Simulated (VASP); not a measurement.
# ZnSe in VASP: further runs

Runs on ZnSe. Level: PBE+D3(BJ). Tasks: single point.

Program: VASP 6.6.1. These are calculated values, not measurements. Logs are shortened: lines on timing, memory, paths and dates and some standing lists are left out, and cuts for length are marked.

## 1. The cell of the first run

The cell holds a slab with vacuum, 4 atoms: a = 4.065 Å, b = 4.065 Å, c = 18.012 Å, α = 90.00°, β = 90.00°, γ = 120.00°.

## 2. Single point, PBE+D3(BJ) (layers slid over each other)

Input file INCAR:

```
SYSTEM = ZnSe
PREC = Accurate
ENCUT = 400
EDIFF = 1E-6
ISMEAR = 0
SIGMA = 0.05
LREAL = .False.
LASPH = .True.
NELM = 120
ALGO = Normal
ISIF = 2
LWAVE = .False.
LCHARG = .False.
LDIPOL = .True.
IDIPOL = 3
DIPOL = 0.5 0.5 0.382
GGA = PE
IVDW = 12
NBANDS = 26
GGA_COMPAT = .False.
NELMDL = -8
```

Input file KPOINTS:

```
Automatic mesh
0
Gamma
  9 9 1
  0 0 0
```

Input file POSCAR:

```
ZnSe
1.0
    4.0653987105      0.0000000000      0.0000000000
   -2.0326993553      3.5207385598      0.0000000000
    0.0000000000      0.0000000000     18.0124956059
Zn Se
2 2
Direct
    0.3333333333      0.6666666667      0.2640526836
    0.0000000000      1.2222222222      0.5142261133
    0.6666666667      0.3333333333      0.2498265703
    0.3333333333      0.8888888889      0.5000000000
```

Potentials or basis: VASP PAW PBE potentials, release 64 (Zn, Se).

Launch:

```
> cat potpaw_PBE.64/Zn/POTCAR potpaw_PBE.64/Se/POTCAR > POTCAR
> mpirun -np 1 vasp_std > vasp.out
```

OUTCAR:

```text
SYSTEM = ZnSe
   PREC = Accurate
   ENCUT = 400
   EDIFF = 1E-6
   ISMEAR = 0
   LREAL = .False.
   LASPH = .True.
   NELM = 120
   ISIF = 2
   GGA = PE
   IVDW = 12
   NELMDL = -8
 IVDW          = 12

 ion  position               nearest neighbor table
   1  0.333  0.667  0.264-   3 2.36   3 2.36   3 2.36
   2  0.000  0.222  0.514-   4 2.36   4 2.36   4 2.36
   3  0.667  0.333  0.250-   1 2.36   1 2.36   1 2.36
   4  0.333  0.889  0.500-   2 2.36   2 2.36   2 2.36

  LATTYP: Found a hexagonal cell.
 ALAT       =     4.0653987105
 C/A-ratio  =     4.4306836521

  Lattice vectors:

 A1 = (   4.0653987105,   0.0000000000,   0.0000000000)
 A2 = (  -2.0326993553,   3.5207385598,   0.0000000000)
 A3 = (   0.0000000000,   0.0000000000,  18.0124956059)

Analysis of symmetry for initial positions (statically):
=====================================================================
 Subroutine PRICEL returns:
 Original cell was already a primitive cell.

 Routine SETGRP: Setting up the symmetry group for a
 hexagonal supercell.

 Subroutine GETGRP returns: Found  1 space group operations
 (whereof  1 operations were pure point group operations)
 out of a pool of 24 trial point group operations.

The static configuration has the point symmetry C_1 .

Analysis of symmetry for dynamics (positions and initial velocities):
=====================================================================
 Subroutine PRICEL returns:
 Original cell was already a primitive cell.

 Routine SETGRP: Setting up the symmetry group for a
 hexagonal supercell.

 Subroutine GETGRP returns: Found  1 space group operations
 (whereof  1 operations were pure point group operations)
 out of a pool of 24 trial point group operations.

The dynamic configuration has the point symmetry C_1 .

 Subroutine INISYM returns: Found  1 space group operations
 (whereof  1 operations are pure point group operations),
 and found     1 'primitive' translations

----------------------------------------------------------------------------------------

                                     Primitive cell

  volume of cell :     257.8166

  direct lattice vectors                    reciprocal lattice vectors
     4.065398711  0.000000000  0.000000000     0.245978334  0.142015657  0.000000000
    -2.032699355  3.520738560  0.000000000     0.000000000  0.284031314  0.000000000
     0.000000000  0.000000000 18.012495606     0.000000000  0.000000000  0.055517016

  length of vectors
     4.065398711  4.065398711 18.012495606     0.284031314  0.284031314  0.055517016

  position of ions in fractional coordinates (direct lattice)
     0.333333333  0.666666667  0.264052684
     0.000000000  0.222222222  0.514226113
     0.666666667  0.333333333  0.249826570
     0.333333333  0.888888889  0.500000000

  ion indices of the primitive-cell ions
   primitive index   ion index
                 1           1
                 2           2
                 3           3
                 4           4

----------------------------------------------------------------------------------------

 KPOINTS: Automatic mesh

Automatic generation of k-mesh.
 Grid dimensions read from file:
 generate k-points for:    9    9    1

 Generating k-lattice:

  Cartesian coordinates                     Fractional coordinates (reciprocal lattice)
     0.027330926  0.015779517  0.000000000     0.111111111  0.000000000  0.000000000
     0.000000000  0.031559035  0.000000000     0.000000000  0.111111111  0.000000000
     0.000000000  0.000000000  0.055517016     0.000000000  0.000000000  1.000000000

  Length of vectors
     0.031559035  0.031559035  0.055517016

  Shift w.r.t. Gamma in fractional coordinates (k-lattice)
     0.000000000  0.000000000  0.000000000

 Subroutine IBZKPT returns following result:
 ===========================================

 Found     41 irreducible k-points:

 Following reciprocal coordinates:
            Coordinates               Weight
  0.000000  0.000000  0.000000      1.000000
  0.111111 -0.000000  0.000000      2.000000
  0.000000  0.111111  0.000000      2.000000
 -0.111111  0.111111  0.000000      2.000000
  0.222222  0.000000  0.000000      2.000000
  0.000000  0.222222  0.000000      2.000000
[... 16 lines left out ...]
  0.333333  0.111111  0.000000      2.000000
 -0.111111  0.444444  0.000000      2.000000
 [... further k-points ...]
   k-points           NKPTS =     41   k-points in BZ     NKDIM =     41   number of bands    NBANDS=     26
   number of dos      NEDOS =    301   number of ions     NIONS =      4
   total plane-waves  NPLWV =  94080
   dimension x,y,z NGX =    28 NGY =   28 NGZ =  120
   dimension x,y,z NGXF=    56 NGYF=   56 NGZF=  240
   ions per type =               2   2
   NGX,Y,Z   is equivalent  to a cutoff of  11.45, 11.45, 11.08 a.u.
   NGXF,Y,Z  is equivalent  to a cutoff of  22.90, 22.90, 22.15 a.u.
 SYSTEM =  ZnSe
   PREC   = accura    normal or accurate (medium, high low for compatibility)
   ISTART =      0    job   : 0-new  1-cont  2-samecut
   ICHARG =      2    charge: 1-file 2-atom 10-const
   ISPIN  =      1    spin polarized calculation?
   LNONCOLLINEAR =      F non collinear calculations
   LSORBIT =      F    spin-orbit coupling
   LASPH  =      T    aspherical Exc in radial PAW
   ENCUT  =  400.0 eV  29.40 Ry    5.42 a.u.   6.63  6.63 29.37*2*pi/ulx,y,z
   NELM   =    120;   NELMIN=  2; NELMDL= -8     # of ELM steps
   EDIFF  = 0.1E-05   stopping-criterion for ELM
   LREAL  =      F    real-space projection
   EDIFFG = 0.1E-04   stopping-criterion for IOM
   NSW    =      0    number of steps for IOM
   IBRION =     -1    ionic relax: 0-MD 1-quasi-New 2-CG
   NFREE  =      0    steps in history (QN), initial steepest desc. (CG)
   ISIF   =      2    stress and relaxation
   ISYM   =      2    0-nonsym 1-usesym 2-fastsym
   POTIM  = 0.5000    time-step for ionic-motion
   TEBEG  =    0.0;   TEEND  =   0.0 temperature during run
   PSTRESS=    0.0 pullay stress
   NELECT =      36.0000    total number of electrons
   NUPDOWN=      -1.0000    fix difference up-down
   EMIN   =  10.00;   EMAX   =-10.00  energy-range for DOS
   EFERMI =   0.00;   METHOD = LEGACY
   ISMEAR =     0;   SIGMA  =   0.05  broadening in eV -4-tet -1-fermi 0-gaus
   EFERMI_NEDOS =   21; number of points for ismear=-14 and -15
   IALGO  =     38    algorithm
   IMIX   =      4    mixing-type and parameters
     AMIX     =   0.40;   BMIX     =  1.00
     AMIX_MAG =   1.60;   BMIX_MAG =  1.00
  volume/ion in A,a.u.               =      64.45       434.96
  Fermi-wavevector in a.u.,A,eV,Ry     =   0.849321  1.604985  9.814519  0.721347
  Thomas-Fermi vector in A             =   1.965124
   LORBIT       =      0    0 simple, 1 ext, 2 COOP (PROOUT), +10 PAW based schemes
   GGA     = PE    functional components
   LHFCALC =     F    Hartree Fock is set to
   AEXX    =    0.0000 exact exchange contribution
   IVDW    =    12    specifies the selected vdW correction
   LEPSILON=     F    determine dielectric tensor
   LRPA    =     F    only Hartree local field effects (RPA)
 non-spin polarized calculation
 Gauss-broadening in eV      SIGMA  =   0.05
  energy-cutoff  :      400.00
  volume of cell :      257.82
 maximum number of plane-waves:      4763
   NGX = 13   NGY = 13   NGZ = 59

 number of electron      36.0000007 magnetization

 dipolmoment           0.000000      0.000000     -0.091265 electrons x Angstroem

 Free energy of the ion-electron system (eV)
  ---------------------------------------------------
  ext. energy  EPLUGINS =         0.00000000
  ---------------------------------------------------
  free energy    TOTEN  =       -11.10045055 eV

  energy without entropy =      -11.10045055  energy(sigma->0) =      -11.10045055

 E-fermi :  -2.8842     XC(G=0):  -4.1745

 val. band max:       -3.1311729352   @ k =   0.0000   0.0000   0.0000
 cond. band min:      -1.8579122229   @ k =   0.0000   0.0000   0.0000
 fundamental gap:      1.2732607122
 Fermi energy:        -2.8842273704

 k-point     1 :       0.0000    0.0000    0.0000
  band No.  band energies     occupation
      1     -15.9706      2.00000
      2     -15.3586      2.00000
      3     -10.0694      2.00000
      4     -10.0691      2.00000
      5      -9.6304      2.00000
      6      -9.6302      2.00000
[... 18 lines left out ...]
     25       2.9123      0.00000
     26       3.2234      0.00000

 k-point     2 :       0.1111   -0.0000    0.0000
  band No.  band energies     occupation
      1     -15.9090      2.00000
      2     -15.2970      2.00000
      3     -10.0671      2.00000
      4     -10.0431      2.00000
      5      -9.6448      2.00000
      6      -9.6312      2.00000
[... 18 lines left out ...]
     25       3.1792      0.00000
     26       3.3260      0.00000

 k-point     3 :       0.0000    0.1111    0.0000
  band No.  band energies     occupation
      1     -15.9090      2.00000
      2     -15.2970      2.00000
      3     -10.0673      2.00000
      4     -10.0429      2.00000
      5      -9.6446      2.00000
      6      -9.6314      2.00000
[... 18 lines left out ...]
     25       3.1628      0.00000
     26       3.3673      0.00000

 k-point     4 :      -0.1111    0.1111    0.0000
  band No.  band energies     occupation
      1     -15.9090      2.00000
      2     -15.2969      2.00000
      3     -10.0674      2.00000
      4     -10.0428      2.00000
      5      -9.6447      2.00000
      6      -9.6313      2.00000
[... 18 lines left out ...]
     25       3.1470      0.00000
     26       3.3406      0.00000
[... 496 lines left out ...]
      1     -15.6116      2.00000
      2     -14.9994      2.00000
      3     -10.0202      2.00000
      4      -9.9087      2.00000
      5      -9.6954      2.00000
      6      -9.6368      2.00000
[... 18 lines left out ...]
     25       3.3967      0.00000
     26       3.9361      0.00000

 k-point    23 :       0.3333    0.1111    0.0000
  band No.  band energies     occupation
      1     -15.4361      2.00000
      2     -14.8239      2.00000
      3      -9.9444      2.00000
      4      -9.8305      2.00000
      5      -9.7148      2.00000
      6      -9.6391      2.00000
[... 18 lines left out ...]
     25       4.3250      0.00000
     26       4.8045      0.00000

 k-point    24 :      -0.1111    0.4444    0.0000
  band No.  band energies     occupation
      1     -15.4360      2.00000
      2     -14.8240      2.00000
      3      -9.9446      2.00000
      4      -9.8303      2.00000
      5      -9.7146      2.00000
      6      -9.6394      2.00000
[... 18 lines left out ...]
     25       4.3950      0.00000
     26       4.7278      0.00000

 [... further k-points ...]

------------------------ aborting loop because EDIFF is reached ----------------------------------------

 vacuum level on the upper side and lower side of the slab       (xc-potential included)        -0.731         0.352

 Edisp (eV)   -0.68641

 E8    (eV) :    -0.2929

  FORCE on cell =-STRESS in cart. coord.  units (eV):
  Direction    XX          YY          ZZ          XY          YZ          ZX
  --------------------------------------------------------------------------------------
  -------------------------------------------------------------------------------------
  Total      -0.05263    -0.01387    -0.64901     0.02580    -0.07861     0.00148
  in kB      -0.32708    -0.08618    -4.03319     0.16034    -0.48851     0.00917
  external pressure =       -1.48 kB  Pullay stress =        0.00 kB

 VOLUME and BASIS-vectors are now :
 -----------------------------------------------------------------------------
  energy-cutoff  :      400.00
  volume of cell :      257.82
      direct lattice vectors                 reciprocal lattice vectors
     4.065398711  0.000000000  0.000000000     0.245978334  0.142015657  0.000000000
    -2.032699355  3.520738560  0.000000000     0.000000000  0.284031314  0.000000000
     0.000000000  0.000000000 18.012495606     0.000000000  0.000000000  0.055517016

 POSITION                                       TOTAL-FORCE (eV/Angst)
 -----------------------------------------------------------------------------------
     -0.00000      2.34716      4.75625        -0.004874      0.007396      0.085011
     -0.45171      0.78239      9.26250        -0.004599      0.003456     -0.040089
      2.03270      1.17358      4.50000         0.003883      0.011133      0.029643
     -0.45171      3.12955      9.00625         0.005591     -0.021985     -0.074565
 -----------------------------------------------------------------------------------
    total drift:                                0.000130     -0.000774      0.002329

  FREE ENERGIE OF THE ION-ELECTRON SYSTEM (eV)
  ---------------------------------------------------
  free  energy   TOTEN  =       -11.7868566932 eV

  energy  without entropy=      -11.7868566932  energy(sigma->0) =      -11.78685669

 vacuum level on the upper side and lower side of the slab         1.732         2.862
```

Wall time 8.6 min (1 thread of Intel Xeon 8259CL, shared host); peak memory 0.41 GiB.

Results:

| Item | Value |
| --- | --- |
| Free energy | -11.7869 eV |
| Largest force | 0.085 eV/Å |
| Band gap on the k mesh | 1.27 eV |
| Dispersion energy per atom | -0.172 eV |

Forces on the atoms (eV/Å):
```
Zn  -0.005  0.007  0.085
Zn  -0.005  0.003 -0.040
Se   0.004  0.011  0.030
Se   0.006 -0.022 -0.075
```

Caveat: the cell differs from its parent crystal (layers slid over each other).

## 3. Single point, PBE+D3(BJ) (layers slid over each other)

INCAR is that of step 2.

Input file KPOINTS:

```
regular mesh
0
Gamma
  9 9 1
  0 0 0
```

Input file POSCAR:

```
ZnSe
1.0
    4.0653987105      0.0000000000      0.0000000000
   -2.0326993553      3.5207385598      0.0000000000
    0.0000000000      0.0000000000     18.0124956059
Zn Se
2 2
Direct
    0.3333333333      0.6666666667      0.2640526836
    0.0000000000      1.4444444444      0.5142261133
    0.6666666667      0.3333333333      0.2498265703
    0.3333333333      1.1111111111      0.5000000000
```

Potentials or basis: VASP PAW PBE potentials, release 64 (Zn, Se).

Launch:

```
> cat potpaw_PBE.64/Zn/POTCAR potpaw_PBE.64/Se/POTCAR > POTCAR
> mpirun -np 1 vasp_std > vasp.out
```

It took 9.4 min on 1 thread of Intel Xeon 8259CL, shared host; peak memory 0.4 GiB.

The run converged. Its results:

| Property | Result |
| --- | --- |
| Free energy | -11.7750 eV |
| Largest force | 0.062 eV/Å |
| Band gap on the k mesh | 1.34 eV |
| Dispersion energy per atom | -0.172 eV |

Forces in eV/Å, atoms in the order of the input:
```
Zn  -0.002  0.001  0.062
Zn  -0.007  0.001 -0.031
Se   0.017  0.012  0.027
Se  -0.008 -0.015 -0.059
```

Levels at points of the mesh, in eV from the valence-band top:
```
           k point  band 16  band 17  band 18  band 19  band 20  band 21
(0.00, 0.00, 0.00)    -0.53     0.00     0.00     1.34     1.94     4.47
```

Caveat: the cell differs from its parent crystal (layers slid over each other).
